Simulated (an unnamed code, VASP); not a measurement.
## Te2Mo in VASP and in the unnamed code

```
CELL_PARAMETERS angstrom
0.00000 3.33843 3.33843
3.33843 0.00000 3.33843
3.33843 3.33843 0.00000
ATOMIC_POSITIONS crystal
Te 0.25000 0.25000 0.25000
Te 0.75000 0.75000 0.75000
Mo 0.00000 0.00000 0.00000
```

Change from the starting cell: species swapped into the BaCl2 type (Fm-3m, No. 225).

Alike in both runs: task single point; functional PBE; k mesh 4 × 4 × 4; occupations gaussian, width 0.1 eV; collinear spin.

|  | VASP | unnamed code |
| --- | --- | --- |
| version | VASP 6.6.1 | unnamed code |
| potentials or method | VASP PAW PBE potentials, release 64 (Te, Mo_sv), cutoff 500 eV | scalar-relativistic, plane waves, PAW |
| valence electrons in the cell | 26 | 46 |

VASP gave:

| Quantity | Value |
| --- | --- |
| gap on the k mesh at the Fermi level (eV) | none |
| pressure (GPa) | 2.9 |
| net moment per atom (μB) | 0.55 |
| size of the moment on the site where the two differ most (μB) | 1.38 |

Task: Estimate the unnamed code's values.

Result: gap on the k mesh at the Fermi level (eV): none; pressure (GPa): 2.9; net moment per atom (μB): 0.55; size of the moment on the site where the two differ most (μB): 1.30.

Site moments also hang on the region over which each program counts them. A gap of «none» marks a metal or a gap that the smearing closes. The functional is the same, so the differences come from potentials, cutoffs and numerics. VASP's potentials hold 26 valence electrons a cell and the unnamed code's 46, so a difference there can come from the potentials and not from the codes.

The k mesh is coarse, so the values compare programs but aren't converged. Neither program's run includes spin-orbit coupling.

Run times:

|  | VASP | unnamed code |
| --- | --- | --- |
| wall time | not given | 8.8 s |
| run on | 1 core | 1 thread |
| processor | Intel Xeon Platinum 8488C (Sapphire Rapids) | AMD EPYC (Zen 3) |
| launch command | `mpirun -np 1 vasp_std > vasp.out` | `dft run input.yaml --threads 1 --pin off --max-ram 2560MiB --backend cpu --events-out ev --progress --plain --runs-dir out` |

Each run was timed once on a host shared with other jobs, which can slow it. A run may also have computed things that aren't shown. The unnamed code was a development build. These times show the scale of the cost.
